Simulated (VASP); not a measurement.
ScAs, 2 atoms in the cell. The cell holds a slab with vacuum, 2 atoms: a = 4.433 Å, b = 4.433 Å, c = 24.600 Å, α = 90.00°, β = 90.00°, γ = 120.00°. 

* Program: VASP 6.6.1
* Task: single point
* Functional: PBE
* Potentials or basis: VASP PAW PBE potentials, release 64 (Sc_sv, As)
* Cutoff: 400 eV
* k mesh: 6 × 6 × 1
* Occupations: fermi-dirac, width 0.02 eV
* Spin: no spin polarisation
* Dipole correction: yes
* Further INCAR settings: ALGO = Normal; EDIFF = 1e-06; NBANDS = 15; NELMDL = -8

Potentials or basis: VASP PAW PBE potentials, release 64 (Sc_sv, As).

The run is started by

```console
$ cat potpaw_PBE.64/Sc_sv/POTCAR potpaw_PBE.64/As/POTCAR > POTCAR
$ mpirun -np 1 vasp_std > vasp.out
```

Hardware: 1 thread of AMD EPYC (Zen 3) (shared host).

Question: How long does it take, and how much memory?

Answer: Run time: 110 s on 1 thread of AMD EPYC (Zen 3) (shared host), peak memory 0.33 GiB. Counts: scf iterations 26, k points 7.
